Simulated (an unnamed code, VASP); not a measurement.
## One calculation of LaNiI, two programs

```
La Ni I
1.0
     3.97043    0.00000    0.00000
     0.00000    3.97043    0.00000
     0.00000    0.00000    5.38988
La Ni I
1 1 1
Direct
  0.00000 0.00000 0.00000
  0.50000 0.50000 0.00000
  0.50000 0.50000 0.50000
```

Alike in both runs: functional PBE; k mesh 12 × 12 × 10; occupations gaussian, width 0.1 eV; no spin polarisation.

The unnamed code relaxed the structure, and its values are those at the end. VASP's run is a single point on that final structure, the one shown.

```csv
,VASP,unnamed code
version,VASP 6.6.1,unnamed code
potentials or method,"VASP PAW PBE potentials, release 64 (La, Ni, I)","scalar-relativistic, plane waves, PAW"
plane-wave cutoff (eV),520,420
valence electrons in the cell,28,46
```

|  | VASP | unnamed code | unnamed code less VASP |
| --- | --- | --- | --- |
| gap on the k mesh at the Fermi level (eV) | none | none | - |
| pressure (GPa) | 0.0 | 0.0 | 0.00 |

A gap of «none» marks a metal or a gap that the smearing closes. VASP's potentials hold 28 valence electrons a cell and the unnamed code's 46, so a difference there can come from the potentials and not from the codes.

Neither program's run includes spin-orbit coupling.

Run times:

- unnamed code: 80 s of wall time on 1 thread of an Arm Neoverse V2, started by `dft run input.yaml --threads 1 --pin off --max-ram 2560MiB --backend cpu --events-out ev --progress --plain --runs-dir out`.

Each run was timed once on a shared host, so it is rough. The unnamed code's time covers its whole relaxation, of 3 steps. The unnamed code was a development build.
